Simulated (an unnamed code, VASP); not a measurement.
# MgSe in VASP and in the unnamed code

The input INCAR:

```
SYSTEM = MgSe
ALGO = Normal ; EDIFF = 1E-8
ENCUT = 520 ; GGA = PE
GGA_COMPAT = .False. ; ISIF = 2
ISMEAR = -1 ; LASPH = .True.
LCHARG = .False. ; LEFG = .True.
LREAL = .False. ; LWAVE = .False.
NBANDS = 16 ; NELM = 120
PREC = Accurate ; SIGMA = 0.01
```

Contents of KPOINTS:

```
k-points
0
Gamma
  7 7 4
  0 0 0
```

POSCAR

```
MgSe
1.0
    4.2354921244      0.0000000000      0.0000000000
   -2.1177460622      3.6680437772      0.0000000000
    0.0000000000      0.0000000000      6.8393648995
Mg Se
2 2
Direct
    0.6666666667      0.3333333333      0.4983122400
    0.3333333333      0.6666666667      0.9983122400
    0.6666666667      0.3333333333      0.8766877600
    0.3333333333      0.6666666667      0.3766877600
```

Input for the unnamed code:

```yaml
crystal:
  lattice:
    - [4.2354921244, 0.0, 0.0]
    - [-2.1177460622, 3.6680437772, 0.0]
    - [0.0, 0.0, 6.8393648995]
  atoms:
    - { symbol: Mg, position: [0.6666666667, 0.3333333333, 0.49831224] }
    - { symbol: Mg, position: [0.3333333333, 0.6666666667, 0.99831224] }
    - { symbol: Se, position: [0.6666666667, 0.3333333333, 0.87668776] }
    - { symbol: Se, position: [0.3333333333, 0.6666666667, 0.37668776] }
kpoints:
  mp_grid: { grid: [7, 7, 4] }
scf:
  occupations: { method: fermi_dirac, width: 0.01 }
hamiltonian:
  xc: pbe
  pseudopotentials: { kind: all_electron, datasets: crystal }
output:
  forces: true
  stress: true
  eigenvalues: true
  efg: { contact_densities: true }
```

Change from the starting cell: volume scaled by 1.01, crystal datasets.

Alike in both runs: task electric field gradients; functional PBE; k mesh 7 × 7 × 4; occupations fermi-dirac, width 0.01 eV; no spin polarisation.

```csv
,VASP,unnamed code
version,VASP 6.6.1,unnamed code
potentials or method,"VASP PAW PBE potentials, release 64 (Mg, Se), cutoff 520 eV","all-electron PAW with datasets made for the crystal, scalar-relativistic"
```

The unnamed code gave:

```
gap on the k mesh at the Fermi level (eV)            : 2.62
pressure (GPa)                                       : 0.6
rms of the force components (eV/Å)                   : 0.006
size of Vzz on the site where it differs most (V/Å²) : 1.1
```

Problem. What did VASP give for the same quantities?

Solution. gap on the k mesh at the Fermi level (eV): 2.62; pressure (GPa): 0.6; rms of the force components (eV/Å): 0.005; size of Vzz on the site where it differs most (V/Å²): 1.0.

Atom by atom the forces differ by 0.000 eV/Å (rms over components). The unnamed code ran all-electron here, and VASP with PAW potentials.

Run times:

|  | VASP | unnamed code |
| --- | --- | --- |
| wall time | not given | 8.9 s |
| run on | 1 core | 1 thread |
| processor | Intel Xeon 6975P-C (Granite Rapids) | Arm Neoverse V2 |
| launch command | `mpirun -np 1 vasp_std > vasp.out` | `dft run input.yaml --threads 1 --pin off --max-ram 6144MiB --backend cpu --events-out ev --progress --plain --runs-dir out` |

Each time is that of a single run on a host shared with other jobs, which can slow it. A time includes anything else that the run computed. The unnamed code was a development build.
